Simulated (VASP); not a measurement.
Write the native input for VASP 6.6.1 that does the following.

```yaml
Task: electric field gradients
Functional: r2SCAN
Potentials_or_basis: VASP PAW PBE potentials, release 64 (Si, P, O)
Cutoff: 520 eV
k_mesh: 6 × 6 × 2
Occupations: fermi-dirac, width 0.02 eV
Spin: no spin polarisation
Dipole_correction: no
Further_INCAR_settings: LREAL = Auto; ALGO = Normal; EDIFF = 1e-08; NBANDS = 72
```

SiP2O7:

```
Si P O
1.0
     4.71580    0.00000    0.00000
    -2.35790    4.08400    0.00000
     0.00000    0.00000   11.91700
Si P O
2 4 14
Direct
  0.00000 0.00000 0.01040
  0.00000 0.00000 0.51040
  0.66667 0.33333 0.39118
  0.33333 0.66667 0.89118
  0.66667 0.33333 0.12962
  0.33333 0.66667 0.62962
  0.94501 0.27345 0.09717
  0.67155 0.94501 0.59717
  0.72655 0.67155 0.09717
  0.05499 0.72655 0.59717
  0.32845 0.05499 0.09717
  0.27345 0.32845 0.59717
  0.66667 0.33333 0.26040
  0.33333 0.66667 0.76040
  0.94502 0.27346 0.42363
  0.67155 0.94502 0.92363
  0.72654 0.67155 0.42363
  0.05498 0.72654 0.92363
  0.32845 0.05498 0.42363
  0.27346 0.32845 0.92363
```

These files were run (other wordings do the same):

POSCAR

```
SiP2O7
1.0
    4.7158000000      0.0000000000      0.0000000000
   -2.3579000000      4.0840025992      0.0000000000
    0.0000000000      0.0000000000     11.9170000000
Si P O
2 4 14
Direct
    0.0000000000      0.0000000000      0.0104003550
    0.0000000000      0.0000000000      0.5104003550
    0.6666666667      0.3333333333      0.3911776147
    0.3333333333      0.6666666667      0.8911776147
    0.6666666667      0.3333333333      0.1296230689
    0.3333333333      0.6666666667      0.6296230689
    0.9450061359      0.2734544416      0.0971667179
    0.6715516943      0.9450061359      0.5971667179
    0.7265455584      0.6715516943      0.0971667179
    0.0549938641      0.7265455584      0.5971667179
    0.3284483057      0.0549938641      0.0971667179
    0.2734544416      0.3284483057      0.5971667179
    0.6666666667      0.3333333333      0.2604010413
    0.3333333333      0.6666666667      0.7604010413
    0.9450166568      0.2734630367      0.4236325888
    0.6715536201      0.9450166568      0.9236325888
    0.7265369633      0.6715536201      0.4236325888
    0.0549833432      0.7265369633      0.9236325888
    0.3284463799      0.0549833432      0.4236325888
    0.2734630367      0.3284463799      0.9236325888
```

INCAR.step1

```
SYSTEM = SiP2O7
ALGO = Normal
EDIFF = 1E-4
ENCUT = 520
GGA = PE
ISMEAR = -1
LASPH = .TRUE.
LCHARG = .FALSE.
LREAL = Auto
LWAVE = .TRUE.
NBANDS = 72
NELM = 100
PREC = Accurate
SIGMA = 0.02
```

INCAR.step2

```
SYSTEM = SiP2O7
ALGO = Normal
EDIFF = 1E-8
ENCUT = 520
ISIF = 2
ISMEAR = -1
ISTART = 1
LASPH = .TRUE.
LCHARG = .FALSE.
LEFG = .TRUE.
LMIXTAU = .TRUE.
LREAL = Auto
LWAVE = .FALSE.
METAGGA = R2SCAN
NBANDS = 72
NELM = 100
PREC = Accurate
SIGMA = 0.02
```

KPOINTS

```
k-points
0
G
  6 6 2
  0 0 0
```

Potentials or basis: VASP PAW PBE potentials, release 64 (Si, P, O).

Launch:

```bash
$ cat potpaw_PBE.64/Si/POTCAR potpaw_PBE.64/P/POTCAR potpaw_PBE.64/O/POTCAR > POTCAR
$ cp INCAR.step1 INCAR
$ mpirun -np 1 vasp_std > vasp.out
$ cp INCAR.step2 INCAR
$ mpirun -np 1 vasp_std > vasp.out
```

It gave:

The pressure is -2.8 GPa, the largest force is 0.624 eV/Å and the band gap on the k mesh is 6.97 eV. The largest electric field gradient by atom is Si +2.7; P +46.5; O +119.5, +155.6 (each value once) V/Å².

Caveat: the stress differs along the axes, from -5 to 1 GPa; without QUAD_EFG the Cq values of the log hold for a quadrupole moment of 1 mb, not for the nuclei; the PAW data sets were made with another functional, which shifts forces and pressure a little.

Wall time 35 min on 1 thread of Intel(R) Xeon(R) Platinum 8124M CPU @ 3.00GHz (Skylake/Cascade Lake), on a shared host, peak memory 0.45 GiB.
